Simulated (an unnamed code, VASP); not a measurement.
**Li2CaO2 in VASP and in the unnamed code**

```
Li Ca O
1.0
     3.35970    0.00000    0.00000
    -1.67985    2.90959    0.00000
     0.00000    0.00000    5.47177
Li Ca O
2 1 2
Direct
  0.33333 0.66667 0.88395
  0.66667 0.33333 0.11605
  0.00000 0.00000 0.50000
  0.33333 0.66667 0.24373
  0.66667 0.33333 0.75627
```

Alike in both runs: functional PBE; k mesh 6 × 6 × 4; occupations gaussian, width 0.1 eV; no spin polarisation.

The unnamed code relaxed the structure, and its values are those at the end. VASP's run is a single point on that final structure, the one shown.

|  | VASP | unnamed code |
| --- | --- | --- |
| version | VASP 6.6.1 | unnamed code |
| potentials or method | VASP PAW PBE potentials, release 64 (Li_sv, Ca_sv, O) | scalar-relativistic, plane waves, PAW |
| plane-wave cutoff (eV) | 520 | 420 |
| valence electrons in the cell | 28 | 28 |

|  | VASP | unnamed code | unnamed code less VASP |
| --- | --- | --- | --- |
| gap on the k mesh at the Fermi level (eV) | 4.65 | 4.67 | +0.014 |
| least direct gap on the mesh (eV) | 4.86 | 4.87 | +0.004 |
| rms of the force components (eV/Å) | 0.011 | 0.002 | -0.0091 |

The functional is the same, so the differences come from potentials, cutoffs and numerics.

Noted on VASP's run: the cutoff is under 1.25 times that of the potentials, so the pressure is a little rough.

Run times:

- unnamed code: 2.7 s of wall time on 1 thread of an Arm Neoverse V2, started by `dft run input.yaml --threads 1 --pin off --max-ram 2048MiB --backend cpu --events-out ev --progress --plain --runs-dir out`.

Each time is that of a single run on a shared host, so it is rough. The unnamed code's time covers its whole relaxation, of 2 steps. The unnamed code was a development build. These times show the scale of the cost.
